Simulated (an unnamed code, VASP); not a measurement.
## Ge in VASP and in the unnamed code

```
Ge
1.0
     0.00000    2.88574    5.11566
     2.63050    0.00000    5.11566
     2.63050    2.88574    0.00000
Ge
4
Direct
  0.78187 0.78187 0.21813
  0.21813 0.21813 0.78187
  0.28328 0.73626 0.26374
  0.72649 0.27351 0.72649
```

Alike in both runs: task single point; functional LDA; k mesh 6 × 6 × 6; no spin polarisation.

|  | VASP | unnamed code |
| --- | --- | --- |
| version | VASP 6.6.1 | unnamed code |
| potentials or method | VASP PAW LDA potentials, release 64 (Ge_d), cutoff 520 eV | plane waves, PAW |
| occupations | methfessel-paxton of order 1, width 0.1 eV | cold, width 0.1 eV |
| valence electrons in the cell | 56 | 56 |

|  | VASP | unnamed code | unnamed code less VASP |
| --- | --- | --- | --- |
| rms of the force components (eV/Å) | 0.073 | 0.073 | 0.0000 |

LDA's correlation is that of Perdew and Zunger in VASP and of Perdew and Wang (1992) in the unnamed code. Atom by atom the forces differ by 0.004 eV/Å (rms over components).

How long it took:

- unnamed code: 10 s of wall time on 1 thread of an Intel Xeon at 2.3 GHz.

Each time is that of a single run on a host shared with other jobs, which can slow it. A run may also have computed things that aren't shown. The unnamed code was a development build.
